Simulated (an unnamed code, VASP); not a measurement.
# InAs: VASP beside the unnamed code

File INCAR:

```
SYSTEM = InAs
ALGO = Normal
DIPOL = 0.5 0.5 0.390
EDIFF = 1E-6
ENCUT = 400
GGA = PE
GGA_COMPAT = .False.
IDIPOL = 3
ISIF = 2
ISMEAR = 0
IVDW = 12
LASPH = .True.
LCHARG = .False.
LDIPOL = .True.
LREAL = .False.
LWAVE = .False.
NBANDS = 26
NELM = 120
NELMDL = -8
PREC = Accurate
SIGMA = 0.05
```

Contents of KPOINTS:

```
k-points
0
Gamma
  6 6 1
  0 0 0
```

Contents of POSCAR:

```
InAs
1.0
    4.3353547912      0.0000000000      0.0000000000
   -2.1676773956      3.7545273836      0.0000000000
    0.0000000000      0.0000000000     18.8390652132
In As
2 2
Direct
    0.3333333333      0.6666666667      0.2744049425
    0.3333333333      1.6666666667      0.5403168946
    0.6666666667      0.3333333333      0.2388653550
    0.6666666667      1.3333333333      0.5047773071
```

Input for the unnamed code:

```yaml
crystal:
  lattice:
    - [4.3353547912, 0.0, 0.0]
    - [-2.1676773956, 3.7545273836, 0.0]
    - [0.0, 0.0, 18.8390652132]
  atoms:
    - { symbol: In, position: [0.3333333333, 0.6666666667, 0.2744049425] }
    - { symbol: As, position: [0.6666666667, 0.3333333333, 0.238865355] }
    - { symbol: In, position: [0.3333333333, 1.6666666667, 0.5403168946] }
    - { symbol: As, position: [0.6666666667, 1.3333333333, 0.5047773071] }
basis:
  ecutwfc: 420
kpoints:
  mp_grid: { grid: [6, 6, 1] }
hamiltonian:
  xc: pbe
  pseudopotentials: { kind: paw, paw: { folder: soft_1 } }
  dispersion: d3bj
scf:
  occupations: { method: gaussian, width: 0.05 }
output:
  forces: true
  eigenvalues: true
efield:
  axis: 3
  dipole_correction: true
  ramp_width: 0.04
```

Alike in both runs: task single point; functional PBE; dispersion D3(BJ); k mesh 6 × 6 × 1; occupations gaussian, width 0.05 eV; no spin polarisation.

```csv
,VASP,unnamed code
version,VASP 6.6.1,unnamed code
potentials or method,"VASP PAW PBE potentials, release 64 (In_d, As), cutoff 400 eV","scalar-relativistic, plane waves, PAW"
valence electrons in the cell,36,56
```

```csv
,VASP,unnamed code,unnamed code less VASP
gap on the k mesh at the Fermi level (eV),0.11,0.11,+0.001
least direct gap on the mesh (eV),0.11,0.11,0.000
rms of the force components (eV/Å),0.032,0.031,-0.0010
```

VASP's potentials hold 36 valence electrons a cell and the unnamed code's 56, so a difference there can come from the potentials and not from the codes.

Run times:

|  | VASP | unnamed code |
| --- | --- | --- |
| wall time | not given | 6.4 s |
| run on | 1 core | 1 thread |
| processor | AMD EPYC 9R45 (Zen 5) | Arm Neoverse V2 |
| launch command | `mpirun -np 1 vasp_std > vasp.out` | `dft run input.yaml --threads 1 --pin off --max-ram 3072MiB --backend cpu --events-out ev --progress --plain --runs-dir out` |

Each time is that of a single run on a host shared with other jobs, which can slow it. A time includes anything else that the run computed. The unnamed code was a development build. These times show the scale of the cost.
